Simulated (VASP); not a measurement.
# TiMo4 (Cmmm) in VASP: single point with PBE

Aim: the single point of TiMo4 with PBE.

Program: VASP 6.6.1. These are calculated values, not measurements. Logs are shortened: lines on timing, memory, paths and dates and some standing lists are left out, and cuts for length are marked.

### Step 1. The cell of the first run

It takes space group Cmmm (No. 65, orthorhombic). Conventional cell: a = 6.855 Å, b = 8.875 Å, c = 2.857 Å, α = 90.00°, β = 90.00°, γ = 90.00°. Within 3.1 Å of Ti (site symmetry mmm) lie 6 Mo at 2.36 to 2.66 Å and 2 Ti at 2.86 Å. Within 3.1 Å of Mo (site symmetry m2m) lie 1 Ti at 2.36 Å and 6 Mo at 2.79 to 2.86 Å. Mo (site symmetry 2mm) has 7 Mo at 2.38 to 2.86 Å and 2 Ti at 2.66 Å within 3.1 Å.

The cell was generated, and may not be a known phase.

### Step 2. Single point, PBE

Input file INCAR:

```
PREC     = Accurate       # precision mode
ENCUT    = 500            # plane-wave cutoff, eV
EDIFF    = 1E-6           # SCF threshold, eV
ISMEAR   = 0              # smearing method
SIGMA    = 0.2            # smearing width, eV
LREAL    = False          # projectors in reciprocal space
LASPH    = True           # aspherical terms in the spheres
NELM     = 120            # most SCF steps
ALGO     = Normal         # electronic algorithm
ISIF     = 2              # what is computed and relaxed
LWAVE    = False          # write WAVECAR
LCHARG   = False          # write CHGCAR
GGA      = PE             # functional
NBANDS   = 42             # bands
GGA_COMPAT= False
```

Input file KPOINTS:

```
regular mesh
0
Gamma
  3 3 5
```

Input file POSCAR:

```
TiMo4
1.0
    3.4275193688     -4.4375626908      0.0000000000
    3.4275193688      4.4375626908      0.0000000000
    0.0000000000      0.0000000000      2.8569878958
Ti Mo
1 4
Direct
    0.5000000000      0.5000000000      0.5000000000
    0.7654202998      0.2345797002      0.5000000000
    0.1734358979      0.1734358979      0.0000000000
    0.8265641021      0.8265641021      0.0000000000
    0.2345797002      0.7654202998      0.5000000000
```

Potentials or basis: VASP PAW PBE potentials, release 64 (Ti_sv, Mo_sv).

Started as:

```sh
cat potpaw_PBE.64/Ti_sv/POTCAR potpaw_PBE.64/Mo_sv/POTCAR > POTCAR
mpirun -np 1 vasp_std > vasp.out
```

OUTCAR:

```text
PREC = Accurate
   ENCUT = 500
   EDIFF = 1E-6
   ISMEAR = 0
   LREAL = False
   LASPH = True
   NELM = 120
   ISIF = 2
   GGA = PE

 ion  position               nearest neighbor table
   1  0.500  0.500  0.500-   2 2.36   5 2.36   4 2.66   3 2.66   3 2.66   4 2.66
   2  0.765  0.235  0.500-   1 2.36   3 2.79   4 2.79   3 2.79   4 2.79   5 3.44   5 3.44
   3  0.173  0.173  0.000-   4 2.38   1 2.66   1 2.66   5 2.79   2 2.79   2 2.79   5 2.79
   4  0.827  0.827  0.000-   3 2.38   1 2.66   1 2.66   5 2.79   2 2.79   2 2.79   5 2.79
   5  0.235  0.765  0.500-   1 2.36   3 2.79   4 2.79   3 2.79   4 2.79   2 3.44   2 3.44

  LATTYP: Found a base centered orthorhombic cell.
 ALAT       =     6.8550387376
 B/A-ratio  =     1.2946863937
 C/A-ratio  =     0.4167719549

  Lattice vectors:

 A1 = (   3.4275193688,  -4.4375626908,   0.0000000000)
 A2 = (   3.4275193688,   4.4375626908,   0.0000000000)
 A3 = (   0.0000000000,   0.0000000000,   2.8569878958)

Analysis of symmetry for initial positions (statically):
=====================================================================
 Subroutine PRICEL returns:
 Original cell was already a primitive cell.

 Routine SETGRP: Setting up the symmetry group for a
 base centered orthorhombic supercell.

 Subroutine GETGRP returns: Found  8 space group operations
 (whereof  8 operations were pure point group operations)
 out of a pool of  8 trial point group operations.

The static configuration has the point symmetry D_2h.

Analysis of symmetry for dynamics (positions and initial velocities):
=====================================================================
 Subroutine PRICEL returns:
 Original cell was already a primitive cell.

 Routine SETGRP: Setting up the symmetry group for a
 base centered orthorhombic supercell.

 Subroutine GETGRP returns: Found  8 space group operations
 (whereof  8 operations were pure point group operations)
 out of a pool of  8 trial point group operations.

The dynamic configuration has the point symmetry D_2h.

 Subroutine INISYM returns: Found  8 space group operations
 (whereof  8 operations are pure point group operations),
 and found     1 'primitive' translations

----------------------------------------------------------------------------------------

                                     Primitive cell

  volume of cell :      86.9086

  direct lattice vectors                    reciprocal lattice vectors
     3.427519369 -4.437562691  0.000000000     0.145878096 -0.112674465  0.000000000
     3.427519369  4.437562691  0.000000000     0.145878096  0.112674465  0.000000000
     0.000000000  0.000000000  2.856987896     0.000000000  0.000000000  0.350018984

  length of vectors
     5.607125080  5.607125080  2.856987896     0.184325673  0.184325673  0.350018984

  position of ions in fractional coordinates (direct lattice)
     0.500000000  0.500000000  0.500000000
     0.765420300  0.234579700  0.500000000
     0.173435898  0.173435898  0.000000000
     0.826564102  0.826564102  0.000000000
     0.234579700  0.765420300  0.500000000

  ion indices of the primitive-cell ions
   primitive index   ion index
                 1           1
                 2           2
                 3           3
                 4           4
                 5           5

----------------------------------------------------------------------------------------

 KPOINTS: regular mesh

Automatic generation of k-mesh.
 Grid dimensions read from file:
 generate k-points for:    3    3    5

 Generating k-lattice:

  Cartesian coordinates                     Fractional coordinates (reciprocal lattice)
     0.048626032 -0.037558155  0.000000000     0.333333333  0.000000000  0.000000000
     0.048626032  0.037558155  0.000000000     0.000000000  0.333333333  0.000000000
     0.000000000  0.000000000  0.070003797     0.000000000  0.000000000  0.200000000

  Length of vectors
     0.061441891  0.061441891  0.070003797

  Shift w.r.t. Gamma in fractional coordinates (k-lattice)
     0.000000000  0.000000000  0.000000000

 Subroutine IBZKPT returns following result:
 ===========================================

 Found     12 irreducible k-points:

 Following reciprocal coordinates:
            Coordinates               Weight
  0.000000  0.000000  0.000000      1.000000
  0.333333  0.000000  0.000000      4.000000
  0.333333  0.333333  0.000000      2.000000
 -0.333333  0.333333  0.000000      2.000000
  0.000000  0.000000  0.200000      2.000000
  0.333333  0.000000  0.200000      8.000000
  0.333333  0.333333  0.200000      4.000000
 -0.333333  0.333333  0.200000      4.000000
  0.000000  0.000000  0.400000      2.000000
  0.333333  0.000000  0.400000      8.000000
  0.333333  0.333333  0.400000      4.000000
 -0.333333  0.333333  0.400000      4.000000
   k-points           NKPTS =     12   k-points in BZ     NKDIM =     12   number of bands    NBANDS=     42
   number of dos      NEDOS =    301   number of ions     NIONS =      5
   total plane-waves  NPLWV =  42336
   dimension x,y,z NGX =    42 NGY =   42 NGZ =   24
   dimension x,y,z NGXF=    84 NGYF=   84 NGZF=   48
   ions per type =               1   4
   NGX,Y,Z   is equivalent  to a cutoff of  12.45, 12.45, 13.97 a.u.
   NGXF,Y,Z  is equivalent  to a cutoff of  24.91, 24.91, 27.93 a.u.
 SYSTEM =  unknown system
   PREC   = accura    normal or accurate (medium, high low for compatibility)
   ISTART =      0    job   : 0-new  1-cont  2-samecut
   ICHARG =      2    charge: 1-file 2-atom 10-const
   ISPIN  =      1    spin polarized calculation?
   LNONCOLLINEAR =      F non collinear calculations
   LSORBIT =      F    spin-orbit coupling
   LASPH  =      T    aspherical Exc in radial PAW
   ENCUT  =  500.0 eV  36.75 Ry    6.06 a.u.  10.22 10.22  5.21*2*pi/ulx,y,z
   NELM   =    120;   NELMIN=  2; NELMDL= -5     # of ELM steps
   EDIFF  = 0.1E-05   stopping-criterion for ELM
   LREAL  =      F    real-space projection
   EDIFFG = 0.1E-04   stopping-criterion for IOM
   NSW    =      0    number of steps for IOM
   IBRION =     -1    ionic relax: 0-MD 1-quasi-New 2-CG
   NFREE  =      0    steps in history (QN), initial steepest desc. (CG)
   ISIF   =      2    stress and relaxation
   ISYM   =      2    0-nonsym 1-usesym 2-fastsym
   POTIM  = 0.5000    time-step for ionic-motion
   TEBEG  =    0.0;   TEEND  =   0.0 temperature during run
   PSTRESS=    0.0 pullay stress
   NELECT =      68.0000    total number of electrons
   NUPDOWN=      -1.0000    fix difference up-down
   EMIN   =  10.00;   EMAX   =-10.00  energy-range for DOS
   EFERMI =   0.00;   METHOD = LEGACY
   ISMEAR =     0;   SIGMA  =   0.20  broadening in eV -4-tet -1-fermi 0-gaus
   EFERMI_NEDOS =   21; number of points for ismear=-14 and -15
   IALGO  =     38    algorithm
   IMIX   =      4    mixing-type and parameters
     AMIX     =   0.40;   BMIX     =  1.00
     AMIX_MAG =   1.60;   BMIX_MAG =  1.00
  volume/ion in A,a.u.               =      17.38       117.30
  Fermi-wavevector in a.u.,A,eV,Ry     =   1.508540  2.850727 30.962687  2.275693
  Thomas-Fermi vector in A             =   2.618981
   LORBIT       =      0    0 simple, 1 ext, 2 COOP (PROOUT), +10 PAW based schemes
   GGA     = PE    functional components
   LHFCALC =     F    Hartree Fock is set to
   AEXX    =    0.0000 exact exchange contribution
   IVDW    =     0    specifies the selected vdW correction
   LEPSILON=     F    determine dielectric tensor
   LRPA    =     F    only Hartree local field effects (RPA)
 non-spin polarized calculation
 Gauss-broadening in eV      SIGMA  =   0.20
  energy-cutoff  :      500.00
  volume of cell :       86.91
 maximum number of plane-waves:      2235
 NGX is ok and might be reduce to    42

 number of electron      68.0000014 magnetization

 Free energy of the ion-electron system (eV)
  ---------------------------------------------------
  ext. energy  EPLUGINS =         0.00000000
  ---------------------------------------------------
  free energy    TOTEN  =       -47.46506477 eV

  energy without entropy =      -47.36784088  energy(sigma->0) =      -47.41645283

 E-fermi :   9.9698     XC(G=0): -12.4008

 val. band max:        9.9187131305   @ k =  -0.3333   0.3333   0.2000
 cond. band min:      10.0301027860   @ k =   0.0000   0.0000   0.2000
 fundamental gap:      0.1113896555
 Fermi energy:         9.9697652462

 k-point     1 :       0.0000    0.0000    0.0000
  band No.  band energies     occupation
      1     -50.7579      2.00000
      2     -50.6365      2.00000
      3     -50.5671      2.00000
      4     -50.4331      2.00000
      5     -46.1038      2.00000
      6     -25.6225      2.00000
[... 34 lines left out ...]
     41      12.4305      0.00000
     42      12.5077      0.00000

 k-point     2 :       0.3333    0.0000    0.0000
  band No.  band energies     occupation
      1     -50.7510      2.00000
      2     -50.6412      2.00000
      3     -50.5687      2.00000
      4     -50.4340      2.00000
      5     -46.1034      2.00000
      6     -25.6692      2.00000
[... 34 lines left out ...]
     41      12.2321      0.00000
     42      12.4317      0.00000

 k-point     3 :       0.3333    0.3333    0.0000
  band No.  band energies     occupation
      1     -50.7463      2.00000
      2     -50.6410      2.00000
      3     -50.5739      2.00000
      4     -50.4340      2.00000
      5     -46.1032      2.00000
      6     -25.6459      2.00000
[... 34 lines left out ...]
     41      11.7225      0.00000
     42      11.8050      0.00000

 k-point     4 :      -0.3333    0.3333    0.0000
  band No.  band energies     occupation
      1     -50.7462      2.00000
      2     -50.6433      2.00000
      3     -50.5724      2.00000
      4     -50.4332      2.00000
      5     -46.1034      2.00000
      6     -25.6245      2.00000
[... 34 lines left out ...]
     41      11.6922      0.00000
     42      12.2959      0.00000

 k-point     5 :       0.0000    0.0000    0.2000
  band No.  band energies     occupation
      1     -50.7172      2.00000
      2     -50.6137      2.00000
      3     -50.5612      2.00000
      4     -50.4104      2.00000
      5     -46.0864      2.00000
      6     -25.5872      2.00000
[... 34 lines left out ...]
     41      11.8348      0.00000
     42      12.7874      0.00000

 k-point     6 :       0.3333    0.0000    0.2000
  band No.  band energies     occupation
      1     -50.7114      2.00000
      2     -50.6184      2.00000
      3     -50.5619      2.00000
      4     -50.4110      2.00000
      5     -46.0862      2.00000
      6     -25.6135      2.00000
[... 34 lines left out ...]
     41      12.0918      0.00000
     42      12.5005      0.00000

 k-point     7 :       0.3333    0.3333    0.2000
  band No.  band energies     occupation
      1     -50.7076      2.00000
      2     -50.6181      2.00000
      3     -50.5661      2.00000
      4     -50.4110      2.00000
      5     -46.0861      2.00000
      6     -25.5985      2.00000
[... 34 lines left out ...]
     41      12.1109      0.00000
     42      12.2486      0.00000

 k-point     8 :      -0.3333    0.3333    0.2000
  band No.  band energies     occupation
      1     -50.7074      2.00000
      2     -50.6205      2.00000
      3     -50.5646      2.00000
      4     -50.4105      2.00000
      5     -46.0862      2.00000
      6     -25.5937      2.00000
[... 34 lines left out ...]
     41      11.8510      0.00000
     42      12.7951      0.00000

 k-point     9 :       0.0000    0.0000    0.4000
  band No.  band energies     occupation
      1     -50.6344      2.00000
      2     -50.5766      2.00000
      3     -50.5681      2.00000
      4     -50.3734      2.00000
      5     -46.0582      2.00000
      6     -25.5372      2.00000
[... 34 lines left out ...]
     41      12.5798      0.00000
     42      13.6209      0.00000

 k-point    10 :       0.3333    0.0000    0.4000
  band No.  band energies     occupation
      1     -50.6319      2.00000
      2     -50.5814      2.00000
      3     -50.5657      2.00000
      4     -50.3736      2.00000
      5     -46.0582      2.00000
      6     -25.5323      2.00000
[... 34 lines left out ...]
     41      12.8152      0.00000
     42      13.0297      0.00000

 k-point    11 :       0.3333    0.3333    0.4000
  band No.  band energies     occupation
      1     -50.6306      2.00000
      2     -50.5809      2.00000
      3     -50.5675      2.00000
      4     -50.3736      2.00000
      5     -46.0583      2.00000
      6     -25.5410      2.00000
[... 34 lines left out ...]
     41      12.7732      0.00000
     42      13.1287      0.00000

 k-point    12 :      -0.3333    0.3333    0.4000
  band No.  band energies     occupation
      1     -50.6303      2.00000
      2     -50.5832      2.00000
      3     -50.5656      2.00000
      4     -50.3734      2.00000
      5     -46.0583      2.00000
      6     -25.5599      2.00000
[... 34 lines left out ...]
     41      12.8525      0.00000
     42      12.9944      0.00000

------------------------ aborting loop because EDIFF is reached ----------------------------------------

  FORCE on cell =-STRESS in cart. coord.  units (eV):
  Direction    XX          YY          ZZ          XY          YZ          ZX
  --------------------------------------------------------------------------------------
  -------------------------------------------------------------------------------------
  Total        0.1268033      0.3196801      0.3674275     -0.0000000      0.0000000      0.0000000
  in kB        2.3376432      5.8933656      6.7735974     -0.0000000      0.0000000      0.0000000
  external PRESSURE =       5.0015354 kB  Pullay stress =       0.0000000 kB

 VOLUME and BASIS-vectors are now :
 -----------------------------------------------------------------------------
  energy-cutoff  :      500.00
  volume of cell :       86.91
      direct lattice vectors                 reciprocal lattice vectors
     3.427519369 -4.437562691  0.000000000     0.145878096 -0.112674465  0.000000000
     3.427519369  4.437562691  0.000000000     0.145878096  0.112674465  0.000000000
     0.000000000  0.000000000  2.856987896     0.000000000  0.000000000  0.350018984

 POSITION                                       TOTAL-FORCE (eV/Angst)
 -----------------------------------------------------------------------------------
      3.42752      0.00000      1.42849         0.000000     -0.000000      0.000000
      3.42752     -2.35564      1.42849         0.000000     -0.003887      0.000000
      1.18891      0.00000      0.00000         0.047903      0.000000     -0.000000
      5.66613      0.00000      0.00000        -0.047903      0.000000      0.000000
      3.42752      2.35564      1.42849         0.000000      0.003887     -0.000000
 -----------------------------------------------------------------------------------
    total drift:                                0.000000      0.000000      0.000000

  FREE ENERGIE OF THE ION-ELECTRON SYSTEM (eV)
  ---------------------------------------------------
  free  energy   TOTEN  =       -47.4650647721 eV

  energy  without entropy=      -47.3678408807  energy(sigma->0) =      -47.41645283
```

It used 44 s of CPU time on 1 thread of Intel(R) Xeon(R) Processor (Emerald Rapids) (shared host).

Results:

| Property | Result |
| --- | --- |
| Free energy | -47.4651 eV |
| Pressure | 0.5 GPa |
| Largest force | 0.048 eV/Å |
| Band gap on the k mesh | zero (bands 34 and 35 overlap by 0.71 eV) |

Forces on the atoms (eV/Å):
```
Ti   0.000  0.000  0.000
Mo   0.000 -0.004  0.000
Mo   0.048  0.000  0.000
Mo  -0.048  0.000  0.000
Mo   0.000  0.004  0.000
```

Stress tensor (GPa, compression positive):
```
0.23 0.00 0.00
0.00 0.59 0.00
0.00 0.00 0.68
```

Caveat: the k points lie up to 0.44 Å⁻¹ apart, too coarse for converged energies and pressures of a metal.

The gap in the log of VASP goes by the Fermi energy; the results here count the filled bands.